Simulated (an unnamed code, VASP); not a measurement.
## WS: VASP beside the unnamed code

```
CELL_PARAMETERS angstrom
0.00000 2.63985 2.63985
2.63985 0.00000 2.63985
2.63985 2.63985 0.00000
ATOMIC_POSITIONS crystal
W 0.00000 0.00000 0.00000
S 0.25000 0.25000 0.25000
```

Alike in both runs: functional PBEsol; k mesh 14 × 14 × 14; occupations gaussian, width 0.1 eV; no spin polarisation.

The unnamed code relaxed the structure, and its values are those at the end. VASP's run is a single point on that final structure, the one shown.

```csv
,VASP,unnamed code
version,VASP 6.6.1,unnamed code
potentials or method,"VASP PAW PBE potentials, release 64 (W_sv, S)","scalar-relativistic, plane waves, PAW"
plane-wave cutoff (eV),520,420
valence electrons in the cell,20,20
```

The unnamed code gave:

* gap on the k mesh at the Fermi level (eV): none
* pressure (GPa): 0.0

Task: Estimate VASP's values.

Result: gap on the k mesh at the Fermi level (eV): none; pressure (GPa): 0.4.

VASP's potentials were made for PBE, not for PBEsol. A gap of «none» marks a metal or a gap that the smearing closes.

Neither program's run includes spin-orbit coupling.

How long it took:

- unnamed code: 16 s of wall time on 1 thread of an Intel Xeon 6975P-C (Granite Rapids), started by `dft run input.yaml --threads 1 --pin off --max-ram 2560MiB --backend cpu --events-out ev --progress --plain --runs-dir out`.

Each time is that of a single run on a host shared with other jobs, which can slow it. The unnamed code's time covers its whole relaxation, of 4 steps. The unnamed code was a development build. These times show the scale of the cost.
